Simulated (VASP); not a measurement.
A run of VASP 6.6.1 is set up as follows.

Contents of INCAR:

```
PREC = Accurate
ENCUT = 520
EDIFF = 1E-6
ISMEAR = -1
SIGMA = 0.01
LREAL = Auto
LASPH = True
NELM = 80
ALGO = Normal
ISIF = 2
LWAVE = False
LCHARG = False
GGA = PE
NELECT = 320.0
NBANDS = 186
```

KPOINTS

```
Automatic mesh
0
Gamma
  1 1 1
  0.25 0.25 0.25
```

Contents of POSCAR:

```
La16HO24
1.0
    7.8811453700     -0.0000000600      0.0000000000
   -3.9405726400      6.8252721300      0.0000000000
    0.0000000000      0.0000000000     12.3757188400
La O H
16 24 1
Direct
    0.3458638415      0.1606617289      0.3732510458
    0.1634694733      0.3339097645      0.1262288696
    0.3349963719      0.1615745129      0.8739126300
    0.1743449911      0.3324844735      0.6266072380
    0.3396292117      0.6603325017      0.3771283156
    0.1680913781      0.8323946506      0.1240609956
    0.3378729940      0.6620713335      0.8780083113
    0.1697623078      0.8298599532      0.6223843721
    0.8499555115      0.1496409274      0.4006912297
    0.6542274787      0.3458783759      0.1032493560
    0.8387583191      0.1617082849      0.8762131025
    0.6689592659      0.3310808708      0.6248519460
    0.8390164324      0.6538672694      0.3732946797
    0.6669102384      0.8385325788      0.1266776516
    0.8389988990      0.6652016160      0.8740297949
    0.6671576796      0.8251183151      0.6265892188
    0.3362872886      0.1663296347      0.1730692195
    0.1686656708      0.3251861564      0.3269012534
   -0.0106335393      0.0133207875      0.0075936599
    0.3384332975      0.1598156087      0.6786141564
    0.1705190382      0.3312818840      0.8221835945
    0.0067245686     -0.0091435181      0.5001142221
    0.3369633781      0.6637442338      0.1790680629
    0.1697855370      0.8297132924      0.3209208331
    0.0015951522      0.4930736733      0.0015040742
    0.3376278856      0.6617138385      0.6781425878
    0.1686583112      0.8320008202      0.8270796333
    0.0052453096      0.4951836258      0.5000533771
    0.8236659823      0.1794719721      0.1906135741
    0.6789672915      0.3205582135      0.3162167023
    0.5084644264      0.0002520091      0.0025451451
    0.8391897379      0.1603881910      0.6726324432
    0.6674071760      0.3325663793      0.8276156022
    0.5036097803     -0.0075106119      0.5000910315
    0.8336398253      0.6640724302      0.1724850918
    0.6744691133      0.8313614362      0.3261645689
    0.4973019639      0.5009239141      0.0023094416
    0.8399124506      0.6610549681      0.6793335489
    0.6687533152      0.8297134433      0.8226583952
    0.5110722208      0.4887783179      0.4997729085
   -0.2359222094      0.2415257523      0.2444514973
```

Potentials or basis: VASP PAW PBE potentials, release 64 (La, O, H).

The run is started by

```sh
$ cat potpaw_PBE.64/La/POTCAR potpaw_PBE.64/O/POTCAR potpaw_PBE.64/H/POTCAR > POTCAR
$ mpirun -np 1 vasp_std > vasp.out
```

(1) Predict the largest force.

Answers

(1) 0.168 eV/Å.

Caveat: the cell carries a net charge on a neutralising background, which shifts energy and pressure.

The PBE single point behind this (41 atoms in its input) needed 53 min on one MPI rank of Intel Xeon Platinum 8259CL (Skylake/Cascade Lake). The host was shared with other jobs.
